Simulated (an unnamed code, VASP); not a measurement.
One calculation of AlPt, two programs

```
CELL_PARAMETERS angstrom
0.00000 2.56828 2.56828
2.56828 0.00000 2.56828
2.56828 2.56828 0.00000
ATOMIC_POSITIONS crystal
Al 0.50000 0.50000 0.50000
Pt 0.00000 0.00000 0.00000
```

Change from the starting cell: species swapped into the PbSe type (Fm-3m, No. 225).

Alike in both runs: functional PBE; k mesh 18 × 18 × 18; occupations gaussian, width 0.1 eV; no spin polarisation.

The unnamed code relaxed the structure, and its values are those at the end. VASP's run is a single point on that final structure, the one shown.

|  | VASP | unnamed code |
| --- | --- | --- |
| version | VASP 6.6.1 | unnamed code |
| potentials or method | VASP PAW PBE potentials, release 64 (Al, Pt) | scalar-relativistic, plane waves, PAW |
| plane-wave cutoff (eV) | 500 | 420 |
| valence electrons in the cell | 13 | 21 |

VASP gave:

```
gap on the k mesh at the Fermi level (eV) : none
pressure (GPa)                            : -0.1
```

Task: Estimate the unnamed code's values.

Result: gap on the k mesh at the Fermi level (eV): none; pressure (GPa): 0.0.

A gap of «none» marks a metal or a gap that the smearing closes. The functional is the same, so the differences come from potentials, cutoffs and numerics. VASP's potentials hold 13 valence electrons a cell and the unnamed code's 21, so a difference there can come from the potentials and not from the codes.

Spin-orbit coupling is off throughout.

How long it took:

- unnamed code: 11 s of wall time on 1 thread of an Intel Xeon Platinum 8375C (Ice Lake), started by `dft run input.yaml --threads 1 --pin off --max-ram 2560MiB --backend cpu --events-out ev --progress --plain --runs-dir out`.

Each run was timed once on a shared host, so it is rough. The unnamed code's time covers its whole relaxation, of 3 steps. The unnamed code was a development build. These times show the scale of the cost.
